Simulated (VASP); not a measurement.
# Zn2O (R-3m) in VASP: single point with PBE

Aim: the single point of Zn2O with PBE.

All numbers are computed with VASP 6.6.1; they aren't measurements. Logs are shortened: lines on timing, memory, paths and dates and some standing lists are left out, and cuts for length are marked.

## (1) The cell of the first run

The structure is trigonal, space group R-3m (No. 166). Conventional cell: a = 3.003 Å, b = 3.003 Å, c = 14.123 Å, α = 90.00°, β = 90.00°, γ = 120.00°. Within 3.2 Å of Zn (site symmetry 3m) lie 3 O at 2.18 Å and 12 Zn at 2.69 to 3.16 Å. Within 3.1 Å of O (site symmetry -3m) lie 6 Zn at 2.18 Å and 6 O at 3.00 Å.

## (2) Single point, PBE

File INCAR:

```
PREC     = Accurate       # precision mode
ENCUT    = 600            # plane-wave cutoff, eV
EDIFF    = 1E-6           # SCF threshold, eV
ISMEAR   = 0              # smearing method
SIGMA    = 0.1            # smearing width, eV
LREAL    = F              # projectors in reciprocal space
LASPH    = T              # aspherical terms in the spheres
NELM     = 120            # most SCF steps
ALGO     = Normal         # electronic algorithm
ISIF     = 2              # what is computed and relaxed
LWAVE    = F              # write WAVECAR
LCHARG   = F              # write CHGCAR
GGA      = PE             # functional
NBANDS   = 22             # bands
GGA_COMPAT= F
```

File KPOINTS:

```
regular mesh
0
Gamma
  6 6 6
```

File POSCAR:

```
Zn2O
1.0
    1.5016547594      0.8669807795      4.7076008248
   -1.5016547594      0.8669807795      4.7076008248
    0.0000000000     -1.7339615591      4.7076008248
Zn O
2 1
Direct
    0.7603697106      0.7603697106      0.7603697106
    0.2396302894      0.2396302894      0.2396302894
    0.0000000000      0.0000000000      0.0000000000
```

Potentials or basis: VASP PAW PBE potentials, release 64 (Zn, O).

Run with:

```bash
$ cat potpaw_PBE.64/Zn/POTCAR potpaw_PBE.64/O/POTCAR > POTCAR
$ mpirun -np 1 vasp_std > vasp.out
```

OUTCAR:

```text
PREC = Accurate
   ENCUT = 600
   EDIFF = 1E-6
   ISMEAR = 0
   LREAL = F
   LASPH = T
   NELM = 120
   ISIF = 2
   GGA = PE

 ion  position               nearest neighbor table
   1  0.760  0.760  0.760-   3 2.18   3 2.18   3 2.18   2 2.69   2 2.69   2 2.69
   2  0.240  0.240  0.240-   3 2.18   3 2.18   3 2.18   1 2.69   1 2.69   1 2.69
   3  0.000  0.000  0.000-   1 2.18   2 2.18   1 2.18   1 2.18   2 2.18   2 2.18

  LATTYP: Found a trigonal (rhomboedric) cell.
 ALAT       =     5.0167846490
 COS(alpha) =     0.8208077298

  Lattice vectors:

 A1 = (   1.5016547594,   0.8669807795,   4.7076008248)
 A2 = (  -1.5016547594,   0.8669807795,   4.7076008248)
 A3 = (   0.0000000000,  -1.7339615591,   4.7076008248)

Analysis of symmetry for initial positions (statically):
=====================================================================
 Subroutine PRICEL returns:
 Original cell was already a primitive cell.

 Routine SETGRP: Setting up the symmetry group for a
 trigonal (rhombohedral) supercell.

 Subroutine GETGRP returns: Found 12 space group operations
 (whereof 12 operations were pure point group operations)
 out of a pool of 12 trial point group operations.

The static configuration has the point symmetry D_3d.

Analysis of symmetry for dynamics (positions and initial velocities):
=====================================================================
 Subroutine PRICEL returns:
 Original cell was already a primitive cell.

 Routine SETGRP: Setting up the symmetry group for a
 trigonal (rhombohedral) supercell.

 Subroutine GETGRP returns: Found 12 space group operations
 (whereof 12 operations were pure point group operations)
 out of a pool of 12 trial point group operations.

The dynamic configuration has the point symmetry D_3d.

 Subroutine INISYM returns: Found 12 space group operations
 (whereof 12 operations are pure point group operations),
 and found     1 'primitive' translations

----------------------------------------------------------------------------------------

                                     Primitive cell

  volume of cell :      36.7731

  direct lattice vectors                    reciprocal lattice vectors
     1.501654759  0.866980779  4.707600825     0.332966014  0.192238018  0.070807476
[... 84 lines left out ...]
   LSORBIT =      F    spin-orbit coupling
   LASPH  =      T    aspherical Exc in radial PAW
   ENCUT  =  600.0 eV  44.10 Ry    6.64 a.u.  10.02 10.02 10.02*2*pi/ulx,y,z
   NELM   =    120;   NELMIN=  2; NELMDL= -5     # of ELM steps
   EDIFF  = 0.1E-05   stopping-criterion for ELM
   LREAL  =      F    real-space projection
   EDIFFG = 0.1E-04   stopping-criterion for IOM
   NSW    =      0    number of steps for IOM
   IBRION =     -1    ionic relax: 0-MD 1-quasi-New 2-CG
   NFREE  =      0    steps in history (QN), initial steepest desc. (CG)
   ISIF   =      2    stress and relaxation
   ISYM   =      2    0-nonsym 1-usesym 2-fastsym
   POTIM  = 0.5000    time-step for ionic-motion
   TEBEG  =    0.0;   TEEND  =   0.0 temperature during run
   PSTRESS=    0.0 pullay stress
   NELECT =      30.0000    total number of electrons
   NUPDOWN=      -1.0000    fix difference up-down
   EMIN   =  10.00;   EMAX   =-10.00  energy-range for DOS
   EFERMI =   0.00;   METHOD = LEGACY
   ISMEAR =     0;   SIGMA  =   0.10  broadening in eV -4-tet -1-fermi 0-gaus
   EFERMI_NEDOS =   21; number of points for ismear=-14 and -15
   IALGO  =     38    algorithm
   IMIX   =      4    mixing-type and parameters
     AMIX     =   0.40;   BMIX     =  1.00
     AMIX_MAG =   1.60;   BMIX_MAG =  1.00
  volume/ion in A,a.u.               =      12.26        82.72
  Fermi-wavevector in a.u.,A,eV,Ry     =   1.529696  2.890706 31.837218  2.339970
  Thomas-Fermi vector in A             =   2.637281
   LORBIT       =      0    0 simple, 1 ext, 2 COOP (PROOUT), +10 PAW based schemes
   GGA     = PE    functional components
   LHFCALC =     F    Hartree Fock is set to
   AEXX    =    0.0000 exact exchange contribution
   IVDW    =     0    specifies the selected vdW correction
   LEPSILON=     F    determine dielectric tensor
   LRPA    =     F    only Hartree local field effects (RPA)
 non-spin polarized calculation
 Gauss-broadening in eV      SIGMA  =   0.10
  energy-cutoff  :      600.00
  volume of cell :       36.77
 maximum number of plane-waves:      1246
   NGX = 21   NGY = 21   NGZ = 21

 number of electron      29.9999990 magnetization

 Free energy of the ion-electron system (eV)
  ---------------------------------------------------
  ext. energy  EPLUGINS =         0.00000000
  ---------------------------------------------------
  free energy    TOTEN  =        -9.27013003 eV

  energy without entropy =       -9.26673913  energy(sigma->0) =       -9.26843458

 E-fermi :   3.7191     XC(G=0): -11.6785

 val. band max:        3.7123506438   @ k =   0.3333   0.3333   0.3333
 cond. band min:       3.7362363048   @ k =  -0.3333   0.1667   0.1667
 fundamental gap:      0.0238856610
 Fermi energy:         3.7191167800

 k-point     1 :       0.0000    0.0000    0.0000
  band No.  band energies     occupation
      1     -16.0148      2.00000
      2      -4.8696      2.00000
      3      -4.0460      2.00000
      4      -4.0460      2.00000
      5      -3.8200      2.00000
      6      -3.7792      2.00000
[... 589 lines left out ...]
     21      15.6264      0.00000
     22      16.2138      0.00000

 [... further k-points ...]

------------------------ aborting loop because EDIFF is reached ----------------------------------------

  FORCE on cell =-STRESS in cart. coord.  units (eV):
  Direction    XX          YY          ZZ          XY          YZ          ZX
  --------------------------------------------------------------------------------------
  -------------------------------------------------------------------------------------
  Total       -0.0056518     -0.0056518      0.2769218      0.0000000     -0.0000000      0.0000000
  in kB       -0.2462457     -0.2462457     12.0652750      0.0000000     -0.0000000      0.0000000
  external PRESSURE =       3.8575945 kB  Pullay stress =       0.0000000 kB

 VOLUME and BASIS-vectors are now :
 -----------------------------------------------------------------------------
  energy-cutoff  :      600.00
  volume of cell :       36.77
      direct lattice vectors                 reciprocal lattice vectors
     1.501654759  0.866980779  4.707600825     0.332966014  0.192238018  0.070807476
    -1.501654759  0.866980779  4.707600825    -0.332966014  0.192238018  0.070807476
     0.000000000 -1.733961559  4.707600825     0.000000000 -0.384476036  0.070807476

 POSITION                                       TOTAL-FORCE (eV/Angst)
 -----------------------------------------------------------------------------------
      0.00000     -0.00000     10.73855         0.000000      0.000000     -0.021716
      0.00000     -0.00000      3.38425         0.000000     -0.000000      0.021716
      0.00000      0.00000      0.00000        -0.000000      0.000000     -0.000000
 -----------------------------------------------------------------------------------
    total drift:                                0.000000      0.000000     -0.000000

  FREE ENERGIE OF THE ION-ELECTRON SYSTEM (eV)
  ---------------------------------------------------
  free  energy   TOTEN  =        -9.2701300288 eV

  energy  without entropy=       -9.2667391342  energy(sigma->0) =       -9.26843458
```

Run time: 55 s. Hardware: 1 thread of Intel Xeon 8481C, shared host; peak memory 0.24 GiB.

Results:

| Quantity | Value |
| --- | --- |
| Free energy | -9.2701 eV |
| Pressure | 0.4 GPa |
| Largest force | 0.022 eV/Å |
| Band gap on the k mesh | zero (bands 15 and 16 overlap by 1.36 eV) |

Forces on the atoms (eV/Å):
```
Zn   0.000  0.000 -0.022
Zn   0.000  0.000  0.022
O    0.000  0.000  0.000
```

Levels at points of the mesh, in eV from the Fermi level:
```tsv
k point	band 13	band 14	band 15	band 16	band 17	band 18
(0.00, 0.00, 0.00)	-5.59	-2.57	-2.57	2.87	3.83	11.43
(0.50, 0.00, 0.00)	-4.75	-3.13	-1.84	0.75	3.38	6.90
(0.50, 0.50, 0.00)	-4.83	-3.37	-1.58	0.13	3.38	5.91
(0.50, 0.50, 0.50)	-2.67	-2.57	-2.57	-1.09	8.85	9.97
```

Caveat: the k points lie up to 0.41 Å⁻¹ apart, too coarse for converged energies and pressures of a metal.

The gap in the log of VASP goes by the Fermi energy; the results here count the filled bands.